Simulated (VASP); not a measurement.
**BiSb2O2: single point with PBE**

BiSb2O2:

```
CELL_PARAMETERS angstrom
-2.41461 2.41461 4.81619
2.41461 -2.41461 4.81619
2.41461 2.41461 -4.81619
ATOMIC_POSITIONS crystal
Sb 0.25000 0.75000 0.50000
Sb 0.75000 0.25000 0.50000
Bi 0.00000 0.00000 0.00000
O 0.26289 0.26289 0.00000
O 0.73711 0.73711 0.00000
```

The cell was generated, and may not be a known phase.

```yaml
Program: VASP 6.6.1
Task: single point
Functional: PBE
Potentials_or_basis: VASP PAW PBE potentials, release 64 (Sb, Bi_d, O)
Cutoff: 520 eV
k_mesh: 12 × 12 × 12
Occupations: gaussian, width 0.1 eV
Spin: no spin polarisation
```

The pressure is -0.5 GPa and the largest force is 0.007 eV/Å. The band gap on the k mesh is zero (an odd number of electrons rules out a gap without spin polarisation).

Forces in eV/Å, atoms in the order of the input:
```
Sb   0.000  0.000  0.000
Sb   0.000  0.000  0.000
Bi   0.000  0.000  0.000
O    0.000  0.000 -0.007
O    0.000  0.000  0.007
```

Stress tensor (GPa, compression positive):
```
-0.65  0.00  0.00
 0.00 -0.65  0.00
 0.00  0.00 -0.10
```

Levels at points of the mesh, in eV from the Fermi level:
| k point | band 16 | band 17 | band 18 | band 19 | band 20 | band 21 |
| --- | --- | --- | --- | --- | --- | --- |
| (0.00, 0.00, 0.00) | -3.19 | -0.60 | -0.60 | -0.59 | 0.12 | 3.33 |
| (0.50, 0.00, 0.00) | -2.45 | -1.92 | -0.57 | -0.16 | 0.31 | 1.33 |
| (0.50, 0.50, 0.00) | -1.82 | -1.30 | -1.28 | -0.85 | -0.84 | 0.29 |
| (0.50, 0.50, 0.50) | -3.40 | -0.04 | -0.03 | -0.03 | 0.58 | 2.64 |

Wall time 11 min on 1 thread of Intel(R) Xeon(R) Platinum 8488C (Sapphire Rapids), with other jobs on the host, peak memory 0.64 GiB.

Caveat: spin-orbit coupling is left out, which moves the levels of the heavy elements; an odd number of electrons without spin polarisation forces a metal; a magnetic or distorted state may lie lower.
